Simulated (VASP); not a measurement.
A run of VASP 6.6.1 is set up as follows.

INCAR

```
PREC = Accurate
ENCUT = 520
EDIFF = 1E-6
ISMEAR = -1
SIGMA = 0.03
LREAL = False
LASPH = True
NELM = 100
ALGO = Normal
ISIF = 2
LWAVE = False
LCHARG = False
GGA = PS
NBANDS = 11
```

KPOINTS

```
regular mesh
0
Gamma
  17 17 17
```

The input POSCAR:

```
C
1.0
    1.2521114092      0.7229068591      3.4126551686
   -1.2521114092      0.7229068591      3.4126551686
    0.0000000000     -1.4458137182      3.4126551686
C
2
Direct
    0.1640000000      0.1640000000      0.1640000000
    0.8360000000      0.8360000000      0.8360000000
```

Potentials or basis: VASP PAW PBE potentials, release 64 (C).

Launch:

```bash
$ cat potpaw_PBE.64/C/POTCAR > POTCAR
$ mpirun -np 1 vasp_std > vasp.out
```

Problem. Estimate the pressure.

Solution. -13.2 GPa.

Problem. Predict the largest force.

Solution. 0.894 eV/Å.

Stress tensor (GPa, compression positive):
```
-20.06   0.00   0.00
  0.00 -20.06   0.00
  0.00   0.00   0.38
```

Caveat: the stress differs along the axes, from -20 to 0 GPa; this functional lacks dispersion, which binds layers or chains, so the pressure and a relaxed spacing across them are unreliable; the PAW data sets were made with another functional, which shifts forces and pressure a little.

Time and hardware: the PBEsol single point behind this (2 atoms in its input) took 65 s on one MPI rank of AMD EPYC 9R45 (Zen 5). The host was shared, so the time is rough.
